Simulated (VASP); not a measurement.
# Al (R-3m) in VASP: notebook

Runs on Al. Level: PBE. Tasks: single point.

Program: VASP 6.6.1. These are calculated values, not measurements. Logs are shortened: lines on timing, memory, paths and dates and some standing lists are left out, and cuts for length are marked.

## (1) The cell of the first run

It takes space group R-3m (No. 166, trigonal). Conventional cell: a = 5.424 Å, b = 5.424 Å, c = 1.993 Å, α = 90.00°, β = 90.00°, γ = 120.00°. Al (site symmetry -3m) has 2 Al at 1.99 Å within 2.6 Å.

## (2) Single point, PBE

Contents of INCAR:

```
PREC = Accurate ; ENCUT = 520
EDIFF = 1E-6 ; ISMEAR = 0
SIGMA = 0.15 ; LREAL = False
LASPH = True ; NELM = 100
ALGO = Fast ; ISIF = 2
LWAVE = False ; LCHARG = False
GGA = PE ; NBANDS = 8
```

Contents of KPOINTS:

```
Automatic mesh
0
Gamma
  28 28 28
```

Contents of POSCAR:

```
Al
1.0
   -2.1734731493      1.6620677024      1.6620677024
    1.6620677024     -2.1734731493      1.6620677024
    1.6620677024      1.6620677024     -2.1734731493
Al
1
Direct
    0.0000000000      0.0000000000      0.0000000000
```

Potentials or basis: VASP PAW PBE potentials, release 64 (Al).

Launch:

```sh
> cat potpaw_PBE.64/Al/POTCAR > POTCAR
> mpirun -np 1 vasp_std > vasp.out
```

OUTCAR:

```text
PREC = Accurate
   ENCUT = 520
   EDIFF = 1E-6
   ISMEAR = 0
   LREAL = False
   LASPH = True
   NELM = 100
   ISIF = 2
   GGA = PE

 ion  position               nearest neighbor table
   1  0.000  0.000  0.000-

  LATTYP: Found a trigonal (rhomboedric) cell.
 ALAT       =     3.2013940128
 COS(alpha) =    -0.4354066986

  Lattice vectors:

 A1 = (  -2.1734731493,   1.6620677024,   1.6620677024)
 A2 = (   1.6620677024,  -2.1734731493,   1.6620677024)
 A3 = (   1.6620677024,   1.6620677024,  -2.1734731493)

Analysis of symmetry for initial positions (statically):
=====================================================================
 Subroutine PRICEL returns:
 Original cell was already a primitive cell.

 Routine SETGRP: Setting up the symmetry group for a
 trigonal (rhombohedral) supercell.

 Subroutine GETGRP returns: Found 12 space group operations
 (whereof 12 operations were pure point group operations)
 out of a pool of 12 trial point group operations.

The static configuration has the point symmetry D_3d.

Analysis of symmetry for dynamics (positions and initial velocities):
=====================================================================
 Subroutine PRICEL returns:
 Original cell was already a primitive cell.

 Routine SETGRP: Setting up the symmetry group for a
 trigonal (rhombohedral) supercell.

 Subroutine GETGRP returns: Found 12 space group operations
 (whereof 12 operations were pure point group operations)
 out of a pool of 12 trial point group operations.

The dynamic configuration has the point symmetry D_3d.

 Subroutine INISYM returns: Found 12 space group operations
 (whereof 12 operations are pure point group operations),
 and found     1 'primitive' translations

----------------------------------------------------------------------------------------

                                     Primitive cell

  volume of cell :      16.9278

  direct lattice vectors                    reciprocal lattice vectors
    -2.173473149  1.662067702  1.662067702     0.115875299  0.376594723  0.376594723
     1.662067702 -2.173473149  1.662067702     0.376594723  0.115875299  0.376594723
     1.662067702  1.662067702 -2.173473149     0.376594723  0.376594723  0.115875299

  length of vectors
     3.201394013  3.201394013  3.201394013     0.545045187  0.545045187  0.545045187

  position of ions in fractional coordinates (direct lattice)
     0.000000000  0.000000000  0.000000000

  ion indices of the primitive-cell ions
   primitive index   ion index
                 1           1

----------------------------------------------------------------------------------------

 KPOINTS: Automatic mesh

Automatic generation of k-mesh.
 Grid dimensions read from file:
 generate k-points for:   28   28   28

 Generating k-lattice:

  Cartesian coordinates                     Fractional coordinates (reciprocal lattice)
     0.004138404  0.013449812  0.013449812     0.035714286 -0.000000000 -0.000000000
     0.013449812  0.004138404  0.013449812    -0.000000000  0.035714286 -0.000000000
     0.013449812  0.013449812  0.004138404    -0.000000000 -0.000000000  0.035714286

  Length of vectors
     0.019465900  0.019465900  0.019465900

  Shift w.r.t. Gamma in fractional coordinates (k-lattice)
     0.000000000  0.000000000  0.000000000

 Subroutine IBZKPT returns following result:
 ===========================================

 Found   2045 irreducible k-points:

 Following reciprocal coordinates:
            Coordinates               Weight
  0.000000  0.000000  0.000000      1.000000
  0.035714  0.000000  0.000000      6.000000
  0.071429  0.000000  0.000000      6.000000
  0.107143 -0.000000 -0.000000      6.000000
  0.142857  0.000000  0.000000      6.000000
  0.178571  0.000000  0.000000      6.000000
[... 16 lines left out ...]
  0.285714  0.035714  0.000000     12.000000
  0.321429  0.035714  0.000000     12.000000
 [... further k-points ...]
   k-points           NKPTS =   2045   k-points in BZ     NKDIM =   2045   number of bands    NBANDS=      8
   number of dos      NEDOS =    301   number of ions     NIONS =      1
   total plane-waves  NPLWV =  13824
   dimension x,y,z NGX =    24 NGY =   24 NGZ =   24
   dimension x,y,z NGXF=    48 NGYF=   48 NGZF=   48
   ions per type =               1
   NGX,Y,Z   is equivalent  to a cutoff of  12.46, 12.46, 12.46 a.u.
   NGXF,Y,Z  is equivalent  to a cutoff of  24.93, 24.93, 24.93 a.u.
 SYSTEM =  unknown system
   PREC   = accura    normal or accurate (medium, high low for compatibility)
   ISTART =      0    job   : 0-new  1-cont  2-samecut
   ICHARG =      2    charge: 1-file 2-atom 10-const
   ISPIN  =      1    spin polarized calculation?
   LNONCOLLINEAR =      F non collinear calculations
   LSORBIT =      F    spin-orbit coupling
   LASPH  =      T    aspherical Exc in radial PAW
   ENCUT  =  520.0 eV  38.22 Ry    6.18 a.u.   5.95  5.95  5.95*2*pi/ulx,y,z
   NELM   =    100;   NELMIN=  2; NELMDL= -5     # of ELM steps
   EDIFF  = 0.1E-05   stopping-criterion for ELM
   LREAL  =      F    real-space projection
   EDIFFG = 0.1E-04   stopping-criterion for IOM
   NSW    =      0    number of steps for IOM
   IBRION =     -1    ionic relax: 0-MD 1-quasi-New 2-CG
   NFREE  =      0    steps in history (QN), initial steepest desc. (CG)
   ISIF   =      2    stress and relaxation
   ISYM   =      2    0-nonsym 1-usesym 2-fastsym
   POTIM  = 0.5000    time-step for ionic-motion
   TEBEG  =    0.0;   TEEND  =   0.0 temperature during run
   PSTRESS=    0.0 pullay stress
   NELECT =       3.0000    total number of electrons
   NUPDOWN=      -1.0000    fix difference up-down
   EMIN   =  10.00;   EMAX   =-10.00  energy-range for DOS
   EFERMI =   0.00;   METHOD = LEGACY
   ISMEAR =     0;   SIGMA  =   0.15  broadening in eV -4-tet -1-fermi 0-gaus
   EFERMI_NEDOS =   21; number of points for ismear=-14 and -15
   IALGO  =     68    algorithm
   IMIX   =      4    mixing-type and parameters
     AMIX     =   0.40;   BMIX     =  1.00
     AMIX_MAG =   1.60;   BMIX_MAG =  1.00
  volume/ion in A,a.u.               =      16.93       114.23
  Fermi-wavevector in a.u.,A,eV,Ry     =   0.919563  1.737722 11.505037  0.845596
  Thomas-Fermi vector in A             =   2.044771
   LORBIT       =      0    0 simple, 1 ext, 2 COOP (PROOUT), +10 PAW based schemes
   GGA     = PE    functional components
   LHFCALC =     F    Hartree Fock is set to
   AEXX    =    0.0000 exact exchange contribution
   IVDW    =     0    specifies the selected vdW correction
   LEPSILON=     F    determine dielectric tensor
   LRPA    =     F    only Hartree local field effects (RPA)
 non-spin polarized calculation
 RMM-DIIS sequential band-by-band and
 Gauss-broadening in eV      SIGMA  =   0.15
  energy-cutoff  :      520.00
  volume of cell :       16.93
 maximum number of plane-waves:       470
   NGX = 11   NGY = 11   NGZ = 11

 number of electron       3.0000000 magnetization

 Free energy of the ion-electron system (eV)
  ---------------------------------------------------
  ext. energy  EPLUGINS =         0.00000000
  ---------------------------------------------------
  free energy    TOTEN  =        -1.68510819 eV

  energy without entropy =       -1.68126013  energy(sigma->0) =       -1.68318416

 E-fermi :   7.2776     XC(G=0):  -9.9340

 val. band max:        7.2683162910   @ k =   0.4643   0.3571   0.1429
 cond. band min:       7.2781183203   @ k =   0.4643   0.1786   0.1786
 fundamental gap:      0.0098020293
 Fermi energy:         7.2776144883

 k-point     1 :       0.0000    0.0000    0.0000
  band No.  band energies     occupation
      1      -3.3608      2.00000
      2      13.7161      0.00000
      3      13.7161      0.00000
      4      15.5724      0.00000
      5      16.0942      0.00000
      6      16.0942      0.00000
      7      19.8547      0.00000
      8      36.6126      0.00000

 k-point     2 :       0.0357    0.0000    0.0000
  band No.  band energies     occupation
      1      -3.3051      2.00000
      2      13.5882      0.00000
      3      13.7017      0.00000
      4      15.7005      0.00000
      5      16.1144      0.00000
      6      16.2136      0.00000
      7      20.0031      0.00000
      8      35.1513      0.00000

 k-point     3 :       0.0714    0.0000    0.0000
  band No.  band energies     occupation
      1      -3.1380      2.00000
      2      13.3094      0.00000
      3      13.6625      0.00000
      4      15.9323      0.00000
      5      16.1893      0.00000
      6      16.6143      0.00000
      7      20.4299      0.00000
      8      33.1596      0.00000

 k-point     4 :       0.1071   -0.0000   -0.0000
  band No.  band energies     occupation
      1      -2.8603      2.00000
      2      13.0109      0.00000
      3      13.6110      0.00000
      4      16.1720      0.00000
      5      16.3460      0.00000
      6      17.2430      0.00000
      7      21.0950      0.00000
      8      30.8602      0.00000

 k-point     5 :       0.1429    0.0000    0.0000
  band No.  band energies     occupation
      1      -2.4731      2.00000
      2      12.7508      0.00000
      3      13.5672      0.00000
      4      16.4354      0.00000
      5      16.6036      0.00000
      6      17.9925      0.00000
      7      21.9584      0.00000
      8      28.5566      0.00000

 k-point     6 :       0.1786    0.0000    0.0000
  band No.  band energies     occupation
      1      -1.9781      2.00000
      2      12.5492      0.00000
      3      13.5535      0.00000
      4      16.7035      0.00000
      5      16.9685      0.00000
      6      18.8037      0.00000
      7      22.9896      0.00000
      8      26.3506      0.00000

 k-point     7 :       0.2143   -0.0000   -0.0000
  band No.  band energies     occupation
      1      -1.3775      2.00000
      2      12.4089      0.00000
      3      13.5891      0.00000
      4      16.9158      0.00000
      5      17.4391      0.00000
      6      19.6396      0.00000
      7      24.1653      0.00000
      8      24.2979      0.00000
[... 133 lines left out ...]
 k-point    20 :       0.1786    0.0357   -0.0000
  band No.  band energies     occupation
      1      -1.5003      2.00000
      2      13.0834      0.00000
      3      14.1792      0.00000
      4      16.5973      0.00000
      5      17.6464      0.00000
      6      18.9064      0.00000
      7      23.2529      0.00000
      8      24.5923      0.00000

 k-point    21 :       0.2143    0.0357   -0.0000
  band No.  band energies     occupation
      1      -0.8205      2.00000
      2      12.9768      0.00000
      3      14.3203      0.00000
      4      16.7444      0.00000
      5      18.1115      0.00000
      6      19.8121      0.00000
      7      22.6419      0.00000
      8      24.4551      0.00000

 k-point    22 :       0.2500    0.0357   -0.0000
  band No.  band energies     occupation
      1      -0.0413      2.00000
      2      12.8758      0.00000
      3      14.5100      0.00000
      4      16.6772      0.00000
      5      18.6660      0.00000
      6      20.6704      0.00000
      7      21.0204      0.00000
      8      23.5783      0.00000

 k-point    23 :       0.2857    0.0357    0.0000
  band No.  band energies     occupation
      1       0.8322      2.00000
      2      12.7013      0.00000
      3      14.7539      0.00000
      4      16.3302      0.00000
      5      19.2399      0.00000
      6      19.6212      0.00000
      7      21.7355      0.00000
      8      22.2444      0.00000

 k-point    24 :       0.3214    0.0357    0.0000
  band No.  band energies     occupation
      1       1.7921      2.00000
      2      12.2956      0.00000
      3      15.0388      0.00000
      4      15.8780      0.00000
      5      18.4376      0.00000
      6      20.0773      0.00000
      7      21.0502      0.00000
      8      22.7860      0.00000

 [... further k-points ...]

------------------------ aborting loop because EDIFF is reached ----------------------------------------

  FORCE on cell =-STRESS in cart. coord.  units (eV):
  Direction    XX          YY          ZZ          XY          YZ          ZX
  --------------------------------------------------------------------------------------
  -------------------------------------------------------------------------------------
  Total        5.0239350      5.0239350      5.0239350      5.9141344      5.9141344      5.9141344
  in kB      475.5032618    475.5032618    475.5032618    559.7584789    559.7584789    559.7584789
  external PRESSURE =     475.5032618 kB  Pullay stress =       0.0000000 kB

 VOLUME and BASIS-vectors are now :
 -----------------------------------------------------------------------------
  energy-cutoff  :      520.00
  volume of cell :       16.93
      direct lattice vectors                 reciprocal lattice vectors
    -2.173473149  1.662067702  1.662067702     0.115875299  0.376594723  0.376594723
     1.662067702 -2.173473149  1.662067702     0.376594723  0.115875299  0.376594723
     1.662067702  1.662067702 -2.173473149     0.376594723  0.376594723  0.115875299

 POSITION                                       TOTAL-FORCE (eV/Angst)
 -----------------------------------------------------------------------------------
      0.00000      0.00000      0.00000         0.000000      0.000000      0.000000
 -----------------------------------------------------------------------------------
    total drift:                                0.000000      0.000000      0.000000

  FREE ENERGIE OF THE ION-ELECTRON SYSTEM (eV)
  ---------------------------------------------------
  free  energy   TOTEN  =        -1.6851081938 eV

  energy  without entropy=       -1.6812601321  energy(sigma->0) =       -1.68318416
```

It took 2.8 min on 1 thread of Intel Xeon 6975P-C (Granite Rapids), shared host; peak memory 0.34 GiB.

Results:

```yaml
Free_energy: -1.6851 eV
Pressure: 47.6 GPa
Band_gap_on_the_k_mesh: zero (an odd number of electrons rules out a gap without spin polarisation)
```

Levels at points of the mesh, in eV from the Fermi level:
| k point | band 1 | band 2 | band 3 | band 4 |
| --- | --- | --- | --- | --- |
| (0.00, 0.00, 0.00) | -10.64 | 6.44 | 6.44 | 8.29 |
| (0.50, 0.00, 0.00) | -1.63 | 1.21 | 8.02 | 8.67 |
| (0.50, 0.50, 0.00) | -6.49 | -4.95 | 3.08 | 4.67 |
| (0.50, 0.50, 0.50) | 0.48 | 4.76 | 4.76 | 5.86 |

Caveat: the cell stands under pressure.

## (3) Single point, PBE

Contents of INCAR:

```
SYSTEM = Al
ALGO     = Fast           ! electronic algorithm
EDIFF    = 1E-6           ! SCF threshold, eV
ENCUT    = 520            ! plane-wave cutoff, eV
GGA      = PE             ! functional
ISIF     = 2              ! what is computed and relaxed
ISMEAR   = 0              ! smearing method
LASPH    = .TRUE.         ! aspherical terms in the spheres
LCHARG   = .FALSE.        ! write CHGCAR
LREAL    = .FALSE.        ! projectors in reciprocal space
LWAVE    = .FALSE.        ! write WAVECAR
NBANDS   = 8              ! bands
NELM     = 100            ! most SCF steps
PREC     = Accurate       ! precision mode
SIGMA    = 0.15           ! smearing width, eV
```

Contents of KPOINTS:

```
k-points
0
G
  28 28 28
  0 0 0
```

Contents of POSCAR:

```
Al
1.0
   -1.7929300974      1.6221748501      1.6221748501
    1.6221748501     -1.7929300974      1.6221748501
    1.6221748501      1.6221748501     -1.7929300974
Al
1
Direct
    0.0000000000      0.0000000000      0.0000000000
```

Potentials or basis: VASP PAW PBE potentials, release 64 (Al).

Launch:

```sh
> cat potpaw_PBE.64/Al/POTCAR > POTCAR
> mpirun -np 1 vasp_std > vasp.out
```

Run time: 2.5 min. Hardware: 1 thread of Intel Xeon 6975P-C (Granite Rapids), shared host; peak memory 0.33 GiB.

Results (log left out):

- Free energy: -3.5518 eV
- Pressure: 3.4 GPa
- Band gap on the k mesh: zero (an odd number of electrons rules out a gap without spin polarisation)

Stress tensor (GPa, compression positive):
```
3.35 6.79 6.79
6.79 3.35 6.79
6.79 6.79 3.35
```

Levels at points of the mesh, in eV from the Fermi level:
```tsv
k point	band 1	band 2	band 3	band 4	band 5
(0.00, 0.00, 0.00)	-10.92	11.57	11.91	11.91	12.23
(0.50, 0.00, 0.00)	-3.65	-2.63	7.23	8.11	9.53
(0.50, 0.50, 0.00)	-4.80	-4.61	6.69	7.29	13.33
(0.50, 0.50, 0.50)	0.93	2.58	2.58	3.20	3.20
```

Caveat: the cell stands under pressure.
